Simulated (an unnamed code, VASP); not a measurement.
**Two plane-wave programs on CdI2**

```
Cd I
1.0
     4.24400    0.00000    0.00000
    -2.12200    3.67541    0.00000
     0.00000    0.00000    6.85900
Cd I
1 2
Direct
  0.00000 0.00000 0.00000
  0.33333 0.66667 0.24920
  0.66667 0.33333 0.75080
```

Alike in both runs: task relaxation of cell and atoms; functional r2SCAN; k mesh 6 × 6 × 4; occupations gaussian, width 0.02 eV; no spin polarisation.

```csv
,VASP,unnamed code
version,VASP 6.6.1,unnamed code
potentials or method,"VASP PAW PBE potentials, release 64 (Cd, I)","scalar-relativistic, plane waves, PAW"
plane-wave cutoff (eV),550,500
valence electrons in the cell,26,54
```

|  | VASP | unnamed code | unnamed code less VASP |
| --- | --- | --- | --- |
| gap on the k mesh at the Fermi level, each at its own relaxed structure (eV) | 2.83 | 2.86 | +0.024 |
| relaxed volume (Å³/atom) | 38.17 | 38.14 | -0.029 |
| relaxed length of the cell vector where the two differ most in proportion (Å) | 4.292 | 4.291 | -0.0013 |

VASP's potentials were made for PBE, not for r2SCAN. VASP's potentials hold 26 valence electrons a cell and the unnamed code's 54, so a difference there can come from the potentials and not from the codes.

Neither program's run includes spin-orbit coupling.

Wall times: r2SCAN cell relaxation in the unnamed code, 46 s on one thread of Intel Xeon Platinum 8488C (Sapphire Rapids). The hosts were shared with other jobs. The unnamed code was a development build.
